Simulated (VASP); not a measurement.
The system is CoO.

```
Co O
1.0
     0.00000    2.13150    2.13150
     2.13150    0.00000    2.13150
     2.13150    2.13150    0.00000
Co O
1 1
Direct
  0.00000 0.00000 0.00000
  0.50000 0.50000 0.50000
```

```yaml
Program: VASP 6.6.1
Task: relaxation of cell and atoms
Functional: PBE
Potentials_or_basis: VASP PAW PBE potentials, release 64 (Co, O)
Cutoff: 600 eV
k_mesh: 8 × 8 × 8
Occupations: gaussian, width 0.1 eV
Spin: no spin polarisation
```

At the start: pressure -20.3 GPa; volume 9.68 Å³/atom.

Question: How do energy, volume and symmetry change on relaxing?

Answer: Over 3 steps the energy falls by 75.9 meV/atom and the volume is 8.62 Å³/atom (-11.0 %); space group Fm-3m (No. 225, to 0.1 Å) before and after.

The path:
| step | energy change (eV) | largest force (eV/Å) | pressure (GPa) | volume (Å³) |
| --- | --- | --- | --- | --- |
| 1 | 0.0000 | 0.0000 | -20.28 | 19.37 |
| 2 | -0.0957 | 0.0000 | 17.50 | 16.13 |
| 3 | -0.1517 | 0.0000 | -0.14 | 17.23 |

Final structure:
```
Co O
1.0
     0.00000    2.05018    2.05018
     2.05018    0.00000    2.05018
     2.05018    2.05018    0.00000
Co O
1 1
Direct
  0.00000 0.00000 0.00000
  0.50000 0.50000 0.50000
```

Caveat: an odd number of electrons without spin polarisation forces a metal; a magnetic or distorted state may lie lower; the run has no spin polarisation.

Cost: the PBE cell relaxation behind this (2 atoms in its input) took 17 s of wall time on one MPI rank of Intel Xeon 8481C. Command: `mpirun -np 1 vasp_std > vasp.out`. The host was shared with other jobs.
